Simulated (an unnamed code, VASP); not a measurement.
## ZrS2: VASP beside the unnamed code

The input INCAR:

```
SYSTEM = ZrS2
ALGO = Normal
EDIFF = 1E-6
ENCUT = 500
GGA = PE
GGA_COMPAT = .False.
ISIF = 2
ISMEAR = 0
ISPIN = 2
LASPH = .True.
LCHARG = .False.
LMAXMIX = 4
LORBIT = 11
LREAL = .False.
LWAVE = .False.
MAGMOM = 1 0 0
NBANDS = 23
NELM = 200
PREC = Accurate
SIGMA = 0.1
```

The input KPOINTS:

```
k-points
0
Gamma
  6 6 4
  0 0 0
```

File POSCAR:

```
ZrS2
1.0
    4.6130798315      0.0000000000      0.0000000000
   -2.3065399157      3.9950443238      0.0000000000
    0.0000000000      0.0000000000      3.7435261702
Zr S
1 2
Direct
    0.0000000000      0.0000000000      0.5000000000
    0.3333333333      0.6666666667      0.5000000000
    0.6666666667      0.3333333333      0.5000000000
```

Input for the unnamed code:

```yaml
crystal:
  lattice:
    - [4.6130798315, 0.0, 0.0]
    - [-2.3065399157, 3.9950443238, 0.0]
    - [0.0, 0.0, 3.7435261702]
  atoms:
    - { symbol: Zr, position: [0.0, 0.0, 0.5], spin: 1.0 }
    - { symbol: S, position: [0.3333333333, 0.6666666667, 0.5] }
    - { symbol: S, position: [0.6666666667, 0.3333333333, 0.5] }
basis:
  ecutwfc: 420
kpoints:
  mp_grid: { grid: [6, 6, 4] }
hamiltonian:
  xc: pbe
scf:
  occupations: { method: gaussian, width: 0.1 }
  lower_state_search: "off"
output:
  forces: true
  stress: true
  eigenvalues: true
  populations: true
magnetization:
  spin_polarized: true
```

Alike in both runs: task single point; functional PBE; k mesh 6 × 6 × 4; occupations gaussian, width 0.1 eV; collinear spin.

|  | VASP | unnamed code |
| --- | --- | --- |
| version | VASP 6.6.1 | unnamed code |
| potentials or method | VASP PAW PBE potentials, release 64 (Zr_sv, S), cutoff 500 eV | scalar-relativistic, plane waves, PAW |
| valence electrons in the cell | 24 | 24 |

VASP gave:

```
gap on the k mesh at the Fermi level (eV)                     : none
pressure (GPa)                                                : -0.1
traceless stress, the component that is largest in VASP (GPa) : -0.10
net moment per atom (μB)                                      : 0.08
size of the moment on the site where the two differ most (μB) : 0.12
```

**Question.** What did the unnamed code give for the same quantities?

**Answer.** gap on the k mesh at the Fermi level (eV): none; pressure (GPa): -0.1; traceless stress, the component that is largest in VASP (GPa): -0.06; net moment per atom (μB): 0.08; size of the moment on the site where the two differ most (μB): 0.10.

Site moments also hang on the region over which each program counts them. A gap of «none» marks a metal or a gap that the smearing closes.

The k mesh is coarse, so the values compare programs but aren't converged.

Run times:

|  | VASP | unnamed code |
| --- | --- | --- |
| wall time | not given | 3.2 s |
| run on | 1 core | 1 thread |
| processor | Intel Xeon Platinum 8259CL (Skylake/Cascade Lake) | AMD EPYC 9R14 (Zen 4) |
| launch command | `mpirun -np 1 vasp_std > vasp.out` | `dft run input.yaml --threads 1 --pin off --max-ram 2560MiB --backend cpu --events-out ev --progress --plain --runs-dir out` |

Each time is that of a single run on a shared host, so it is rough. A time includes anything else that the run computed. The unnamed code was a development build. These times show the scale of the cost.
